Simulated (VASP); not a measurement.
MgIr4C3, 8 atoms in the cell. The structure is tetragonal, space group P4mm (No. 99). Conventional cell: a = 5.514 Å, b = 5.514 Å, c = 4.222 Å, α = 90.00°, β = 90.00°, γ = 90.00°. Mg (site symmetry 4mm) has 8 Ir at 2.82 to 2.99 Å and 8 C at 3.27 to 3.69 Å within 3.7 Å. Ir (site symmetry m) has 3 C at 2.00 to 2.01 Å and 2 Ir at 2.69 Å within 2.7 Å. C (site symmetry 4mm) has 4 Ir at 2.01 Å within 2.7 Å. Within 2.7 Å of C (site symmetry 2mm) lie 4 Ir at 2.00 Å. 

| Quantity | Value |
| --- | --- |
| Program | VASP 6.6.1 |
| Task | relaxation of cell and atoms |
| Functional | PBE |
| Potentials or basis | VASP PAW PBE potentials, release 64 (Mg, Ir, C) |
| Cutoff | 600 eV |
| k mesh | 6 × 6 × 8 |
| Occupations | gaussian, width 0.1 eV |
| Spin | no spin polarisation |
| Dipole correction | no |
| Further INCAR settings | ALGO = Normal; EDIFF = 1e-07; IBRION = 2; EDIFFG = -0.001; NSW = 80; ISIF = 3 |

Potentials or basis: VASP PAW PBE potentials, release 64 (Mg, Ir, C).

The run is started by

```sh
$ cat potpaw_PBE.64/Mg/POTCAR potpaw_PBE.64/Ir/POTCAR potpaw_PBE.64/C/POTCAR > POTCAR
$ mpirun -np 1 vasp_std > vasp.out
```

Hardware: 1 thread of Intel(R) Xeon(R) 6975P-C (Granite Rapids), with other jobs on the host.

Q: How long does it take, and how much memory?

A: Wall time 14 min on 1 thread of Intel(R) Xeon(R) 6975P-C (Granite Rapids) (shared host), peak memory 0.45 GiB. Counts: scf iterations 117, k points 50, ion steps 19.
